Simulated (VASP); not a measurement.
# RaSi (Fm-3m) in VASP: further runs

Runs on RaSi. Level: PBEsol. Tasks: single point.

Everything below comes from runs of VASP 6.6.1. Logs are shortened: lines on timing, memory, paths and dates and some standing lists are left out, and cuts for length are marked.

**1. The cell of the first run**

The structure is cubic, space group Fm-3m (No. 225). Conventional cell: a = 6.793 Å, b = 6.793 Å, c = 6.793 Å, α = 90.00°, β = 90.00°, γ = 90.00°. Ra (site symmetry m-3m) has 6 Si at 3.40 Å within 4.5 Å. Within 4.5 Å of Si (site symmetry m-3m) lie 6 Ra at 3.40 Å.

**2. Single point, PBEsol**

The input, INCAR:

```
SYSTEM = RaSi
PREC = Accurate ; ENCUT = 520
EDIFF = 1E-6 ; ISMEAR = 0
SIGMA = 0.05 ; LREAL = .False.
LASPH = .True. ; NELM = 100
ALGO = Normal ; ISIF = 2
LWAVE = .False. ; LCHARG = .False.
GGA = PS ; NBANDS = 14
```

The input, KPOINTS:

```
Automatic mesh
0
Gamma
  8 8 8
  0 0 0
```

The input, POSCAR:

```
RaSi
1.0
    0.0000000000      3.3966576931      3.3966576931
    3.3966576931      0.0000000000      3.3966576931
    3.3966576931      3.3966576931      0.0000000000
Ra Si
1 1
Direct
    0.5000000000      0.5000000000      0.5000000000
    0.0000000000      0.0000000000      0.0000000000
```

Potentials or basis: VASP PAW PBE potentials, release 64 (Ra_sv, Si).

On the command line:

```console
cat potpaw_PBE.64/Ra_sv/POTCAR potpaw_PBE.64/Si/POTCAR > POTCAR
mpirun -np 1 vasp_std > vasp.out
```

OUTCAR:

```text
SYSTEM = RaSi
   PREC = Accurate
   ENCUT = 520
   EDIFF = 1E-6
   ISMEAR = 0
   LREAL = .False.
   LASPH = .True.
   NELM = 100
   ISIF = 2
   GGA = PS

 ion  position               nearest neighbor table
   1  0.500  0.500  0.500-   2 3.40   2 3.40   2 3.40   2 3.40   2 3.40   2 3.40
   2  0.000  0.000  0.000-   1 3.40   1 3.40   1 3.40   1 3.40   1 3.40   1 3.40

  LATTYP: Found a face centered cubic cell.
 ALAT       =     6.7933153862

  Lattice vectors:

 A1 = (   0.0000000000,   3.3966576931,   3.3966576931)
 A2 = (   3.3966576931,   0.0000000000,   3.3966576931)
 A3 = (   3.3966576931,   3.3966576931,   0.0000000000)

Analysis of symmetry for initial positions (statically):
=====================================================================
 Subroutine PRICEL returns:
 Original cell was already a primitive cell.

 Routine SETGRP: Setting up the symmetry group for a
 face centered cubic supercell.

 Subroutine GETGRP returns: Found 48 space group operations
 (whereof 48 operations were pure point group operations)
 out of a pool of 48 trial point group operations.

The static configuration has the point symmetry O_h .

Analysis of symmetry for dynamics (positions and initial velocities):
=====================================================================
 Subroutine PRICEL returns:
 Original cell was already a primitive cell.

 Routine SETGRP: Setting up the symmetry group for a
 face centered cubic supercell.

 Subroutine GETGRP returns: Found 48 space group operations
 (whereof 48 operations were pure point group operations)
 out of a pool of 48 trial point group operations.

The dynamic configuration has the point symmetry O_h .

 Subroutine INISYM returns: Found 48 space group operations
 (whereof 48 operations are pure point group operations),
 and found     1 'primitive' translations

----------------------------------------------------------------------------------------

                                     Primitive cell

  volume of cell :      78.3764

  direct lattice vectors                    reciprocal lattice vectors
     0.000000000  3.396657693  3.396657693    -0.147203529  0.147203529  0.147203529
     3.396657693  0.000000000  3.396657693     0.147203529 -0.147203529  0.147203529
     3.396657693  3.396657693  0.000000000     0.147203529  0.147203529 -0.147203529

  length of vectors
     4.803599376  4.803599376  4.803599376     0.254963992  0.254963992  0.254963992

  position of ions in fractional coordinates (direct lattice)
     0.500000000  0.500000000  0.500000000
     0.000000000  0.000000000  0.000000000

  ion indices of the primitive-cell ions
   primitive index   ion index
                 1           1
                 2           2

----------------------------------------------------------------------------------------

 KPOINTS: Automatic mesh

Automatic generation of k-mesh.
 Grid dimensions read from file:
 generate k-points for:    8    8    8

 Generating k-lattice:

  Cartesian coordinates                     Fractional coordinates (reciprocal lattice)
    -0.018400441  0.018400441  0.018400441     0.125000000  0.000000000  0.000000000
     0.018400441 -0.018400441  0.018400441     0.000000000  0.125000000  0.000000000
     0.018400441  0.018400441 -0.018400441     0.000000000  0.000000000  0.125000000

  Length of vectors
     0.031870499  0.031870499  0.031870499

  Shift w.r.t. Gamma in fractional coordinates (k-lattice)
     0.000000000  0.000000000  0.000000000

 Subroutine IBZKPT returns following result:
 ===========================================

 Found     29 irreducible k-points:

 Following reciprocal coordinates:
            Coordinates               Weight
  0.000000  0.000000  0.000000      1.000000
  0.125000  0.000000  0.000000      8.000000
  0.250000  0.000000  0.000000      8.000000
  0.375000  0.000000  0.000000      8.000000
  0.500000  0.000000  0.000000      4.000000
  0.125000  0.125000  0.000000      6.000000
[... 16 lines left out ...]
  0.500000  0.250000  0.125000     48.000000
 -0.375000  0.250000  0.125000     24.000000
 [... further k-points ...]
   k-points           NKPTS =     29   k-points in BZ     NKDIM =     29   number of bands    NBANDS=     14
   number of dos      NEDOS =    301   number of ions     NIONS =      2
   total plane-waves  NPLWV =  46656
   dimension x,y,z NGX =    36 NGY =   36 NGZ =   36
   dimension x,y,z NGXF=    72 NGYF=   72 NGZF=   72
   ions per type =               1   1
   NGX,Y,Z   is equivalent  to a cutoff of  12.46, 12.46, 12.46 a.u.
   NGXF,Y,Z  is equivalent  to a cutoff of  24.92, 24.92, 24.92 a.u.
 SYSTEM =  RaSi
   PREC   = accura    normal or accurate (medium, high low for compatibility)
   ISTART =      0    job   : 0-new  1-cont  2-samecut
   ICHARG =      2    charge: 1-file 2-atom 10-const
   ISPIN  =      1    spin polarized calculation?
   LNONCOLLINEAR =      F non collinear calculations
   LSORBIT =      F    spin-orbit coupling
   LASPH  =      T    aspherical Exc in radial PAW
   ENCUT  =  520.0 eV  38.22 Ry    6.18 a.u.   8.93  8.93  8.93*2*pi/ulx,y,z
   NELM   =    100;   NELMIN=  2; NELMDL= -5     # of ELM steps
   EDIFF  = 0.1E-05   stopping-criterion for ELM
   LREAL  =      F    real-space projection
   EDIFFG = 0.1E-04   stopping-criterion for IOM
   NSW    =      0    number of steps for IOM
   IBRION =     -1    ionic relax: 0-MD 1-quasi-New 2-CG
   NFREE  =      0    steps in history (QN), initial steepest desc. (CG)
   ISIF   =      2    stress and relaxation
   ISYM   =      2    0-nonsym 1-usesym 2-fastsym
   POTIM  = 0.5000    time-step for ionic-motion
   TEBEG  =    0.0;   TEEND  =   0.0 temperature during run
   PSTRESS=    0.0 pullay stress
   NELECT =      14.0000    total number of electrons
   NUPDOWN=      -1.0000    fix difference up-down
   EMIN   =  10.00;   EMAX   =-10.00  energy-range for DOS
[... 5 lines left out ...]
     AMIX     =   0.40;   BMIX     =  1.00
     AMIX_MAG =   1.60;   BMIX_MAG =  1.00
  volume/ion in A,a.u.               =      39.19       264.46
  Fermi-wavevector in a.u.,A,eV,Ry     =   0.921982  1.742293 11.565641  0.850051
  Thomas-Fermi vector in A             =   2.047458
   LORBIT       =      0    0 simple, 1 ext, 2 COOP (PROOUT), +10 PAW based schemes
   GGA     = PS    functional components
   LHFCALC =     F    Hartree Fock is set to
   AEXX    =    0.0000 exact exchange contribution
   IVDW    =     0    specifies the selected vdW correction
   LEPSILON=     F    determine dielectric tensor
   LRPA    =     F    only Hartree local field effects (RPA)
 non-spin polarized calculation
 Gauss-broadening in eV      SIGMA  =   0.05
  energy-cutoff  :      520.00
  volume of cell :       78.38
 maximum number of plane-waves:      2148
   NGX = 17   NGY = 17   NGZ = 17

 number of electron      14.0000001 magnetization

 Free energy of the ion-electron system (eV)
  ---------------------------------------------------
  ext. energy  EPLUGINS =         0.00000000
  ---------------------------------------------------
  free energy    TOTEN  =        -6.41129515 eV

  energy without entropy =       -6.39976702  energy(sigma->0) =       -6.40553108

 E-fermi :   3.0302     XC(G=0):  -8.6442

 val. band max:        3.0199893924   @ k =   0.3750   0.2500   0.1250
 cond. band min:       3.0353510936   @ k =  -0.3750   0.5000   0.1250
 fundamental gap:      0.0153617012
 Fermi energy:         3.0302408336

 k-point     1 :       0.0000    0.0000    0.0000
  band No.  band energies     occupation
      1     -26.1413      2.00000
      2      -7.7985      2.00000
      3      -7.7985      2.00000
      4      -7.7985      2.00000
      5      -3.9392      2.00000
      6       4.0161      0.00000
      7       4.0161      0.00000
      8       4.0161      0.00000
      9       5.5746      0.00000
     10       5.5746      0.00000
     11       5.5746      0.00000
     12       6.2781      0.00000
     13       6.5567      0.00000
     14       6.5567      0.00000

 k-point     2 :       0.1250    0.0000    0.0000
  band No.  band energies     occupation
      1     -26.1388      2.00000
      2      -7.9209      2.00000
      3      -7.8057      2.00000
      4      -7.8057      2.00000
      5      -3.7174      2.00000
      6       3.2603      0.00000
      7       3.6519      0.00000
      8       3.6519      0.00000
      9       5.6000      0.00000
     10       5.8173      0.00000
     11       5.8173      0.00000
     12       7.0748      0.00000
     13       7.1374      0.00000
     14       7.1374      0.00000

 k-point     3 :       0.2500    0.0000    0.0000
  band No.  band energies     occupation
      1     -26.1327      2.00000
      2      -8.1799      2.00000
      3      -7.8228      2.00000
      4      -7.8228      2.00000
      5      -3.1877      2.00000
      6       2.1367      2.00000
      7       3.0792      0.16595
      8       3.0792      0.16595
      9       5.7365      0.00000
     10       6.4494      0.00000
     11       6.4494      0.00000
     12       8.4193      0.00000
     13       8.4193      0.00000
     14       8.4913      0.00000

 k-point     4 :       0.3750    0.0000    0.0000
  band No.  band energies     occupation
      1     -26.1265      2.00000
      2      -8.4025      2.00000
      3      -7.8398      2.00000
      4      -7.8398      2.00000
      5      -2.6240      2.00000
      6       1.2505      2.00000
      7       2.6770      2.00000
      8       2.6770      2.00000
      9       6.2443      0.00000
     10       7.4265      0.00000
     11       7.4265      0.00000
     12       8.9508      0.00000
     13       9.7723      0.00000
     14       9.7723      0.00000

 k-point     5 :       0.5000    0.0000    0.0000
  band No.  band energies     occupation
      1     -26.1240      2.00000
      2      -8.4869      2.00000
      3      -7.8467      2.00000
      4      -7.8467      2.00000
      5      -2.3605      2.00000
      6       0.8883      2.00000
      7       2.5367      2.00000
      8       2.5367      2.00000
      9       6.7821      0.00000
     10       8.2315      0.00000
     11       8.4993      0.00000
[... 276 lines left out ...]
 k-point    22 :       0.3750    0.2500    0.1250
  band No.  band energies     occupation
      1     -26.1281      2.00000
      2      -8.2139      2.00000
      3      -7.9327      2.00000
      4      -7.8535      2.00000
      5      -3.0449      2.00000
      6       1.8355      2.00000
      7       3.0200      1.22815
      8       3.3182      0.00000
      9       5.2601      0.00000
     10       7.1604      0.00000
     11       7.3205      0.00000
     12       7.7205      0.00000
     13       8.7158      0.00000
     14       9.8112      0.00000

 k-point    23 :       0.5000    0.2500    0.1250
  band No.  band energies     occupation
      1     -26.1232      2.00000
      2      -8.3205      2.00000
      3      -7.9860      2.00000
      4      -7.8830      2.00000
      5      -2.7948      2.00000
      6       1.6077      2.00000
      7       2.7635      2.00000
      8       3.0368      0.85358
      9       5.7578      0.00000
     10       7.6972      0.00000
     11       7.9779      0.00000
     12       8.2790      0.00000
     13       8.9992      0.00000
     14      10.2666      0.00000

 k-point    24 :      -0.3750    0.2500    0.1250
  band No.  band energies     occupation
      1     -26.1212      2.00000
      2      -8.3644      2.00000
      3      -7.9989      2.00000
      4      -7.9021      2.00000
      5      -2.6940      2.00000
      6       1.5189      2.00000
      7       2.7927      2.00000
      8       2.8175      2.00000
      9       6.4692      0.00000
     10       6.7670      0.00000
     11       8.8036      0.00000
     12       8.8256      0.00000
     13       9.2111      0.00000
     14      10.3652      0.00000

 [... further k-points ...]

------------------------ aborting loop because EDIFF is reached ----------------------------------------

  FORCE on cell =-STRESS in cart. coord.  units (eV):
  Direction    XX          YY          ZZ          XY          YZ          ZX
  --------------------------------------------------------------------------------------
  -------------------------------------------------------------------------------------
  Total        0.2790495      0.2790495      0.2790495     -0.0000000     -0.0000000      0.0000000
  in kB        5.7043533      5.7043533      5.7043533     -0.0000000     -0.0000000      0.0000000
  external PRESSURE =       5.7043533 kB  Pullay stress =       0.0000000 kB

 VOLUME and BASIS-vectors are now :
 -----------------------------------------------------------------------------
  energy-cutoff  :      520.00
  volume of cell :       78.38
      direct lattice vectors                 reciprocal lattice vectors
     0.000000000  3.396657693  3.396657693    -0.147203529  0.147203529  0.147203529
     3.396657693  0.000000000  3.396657693     0.147203529 -0.147203529  0.147203529
     3.396657693  3.396657693  0.000000000     0.147203529  0.147203529 -0.147203529

 POSITION                                       TOTAL-FORCE (eV/Angst)
 -----------------------------------------------------------------------------------
      3.39666      3.39666      3.39666         0.000000     -0.000000     -0.000000
      0.00000      0.00000      0.00000        -0.000000      0.000000      0.000000
 -----------------------------------------------------------------------------------
    total drift:                                0.000000      0.000000      0.000000

  FREE ENERGIE OF THE ION-ELECTRON SYSTEM (eV)
  ---------------------------------------------------
  free  energy   TOTEN  =        -6.4112951498 eV

  energy  without entropy=       -6.3997670172  energy(sigma->0) =       -6.40553108
```

It took 16 s on 1 thread of Intel Xeon 6975P-C (Granite Rapids), shared host; peak memory 0.23 GiB.

Results:

```yaml
Free_energy: -6.4113 eV
Pressure: 0.6 GPa
Band_gap_on_the_k_mesh: zero (bands 7 and 8 overlap by 1.48 eV)
```

Levels at points of the mesh, in eV from the Fermi level:
```csv
k point,band 3,band 4,band 5,band 6,band 7,band 8,band 9,band 10,band 11,band 12
"(0.00, 0.00, 0.00)",-10.83,-10.83,-6.97,0.99,0.99,0.99,2.54,2.54,2.54,3.25
"(0.50, 0.00, 0.00)",-10.88,-10.88,-5.39,-2.14,-0.49,-0.49,3.75,5.20,5.47,5.47
"(0.50, 0.50, 0.00)",-11.02,-11.02,-6.42,0.04,0.75,0.75,0.77,4.32,4.76,6.67
```

Caveat: the PAW data sets were made with another functional, which shifts forces and pressure a little; spin-orbit coupling is left out, which moves the levels of the heavy elements.

**3. Single point, PBEsol**

This run uses another cell than the first one, of 43.90 Å³/atom.

The input, INCAR:

```
SYSTEM = RaSi
PREC     = Accurate       ! precision mode
ENCUT    = 520            ! plane-wave cutoff, eV
EDIFF    = 1E-7           ! SCF threshold, eV
ISMEAR   = 0              ! smearing method
SIGMA    = 0.05           ! smearing width, eV
LREAL    = .FALSE.        ! projectors in reciprocal space
LASPH    = .TRUE.         ! aspherical terms in the spheres
NELM     = 60             ! most SCF steps
ALGO     = Normal         ! electronic algorithm
ISIF     = 2              ! what is computed and relaxed
LWAVE    = .FALSE.        ! write WAVECAR
LCHARG   = .FALSE.        ! write CHGCAR
GGA      = PS             ! functional
NBANDS   = 14             ! bands
```

The input, KPOINTS:

```
Automatic mesh
0
G
  6 6 6
  0 0 0
```

The input, POSCAR:

```
RaSi
1.0
    0.0000000000      3.5277789397      3.5277789397
    3.5277789397      0.0000000000      3.5277789397
    3.5277789397      3.5277789397      0.0000000000
Ra Si
1 1
Direct
    0.5000000000      0.5000000000      0.5000000000
    0.0000000000      0.0000000000      0.0000000000
```

Potentials or basis: VASP PAW PBE potentials, release 64 (Ra_sv, Si).

On the command line:

```console
cat potpaw_PBE.64/Ra_sv/POTCAR potpaw_PBE.64/Si/POTCAR > POTCAR
mpirun -np 1 vasp_std > vasp.out
```

It took 19 s on 1 thread of Intel Xeon 6975P-C (Granite Rapids), shared host; peak memory 0.25 GiB.

Results (log left out):

```
Free energy            : -6.3570 eV
Pressure               : -1.9 GPa
Band gap on the k mesh : zero (bands 7 and 8 overlap by 1.27 eV)
```

Levels at points of the mesh, in eV from the Fermi level:
```
           k point  band 3  band 4  band 5  band 6  band 7  band 8  band 9  band 10
(0.00, 0.00, 0.00)  -10.99  -10.99   -6.69    0.98    0.98    0.98    2.65     2.65
(0.50, 0.00, 0.00)  -11.03  -11.03   -5.52   -1.86   -0.29   -0.29    3.66     4.90
(0.50, 0.50, 0.00)  -11.12  -11.12   -6.20   -0.09    0.67    0.67    1.05     3.86
```

Caveat: the PAW data sets were made with another functional, which shifts forces and pressure a little; spin-orbit coupling is left out, which moves the levels of the heavy elements.

The gap in the log of VASP goes by the Fermi energy; the results here count the filled bands.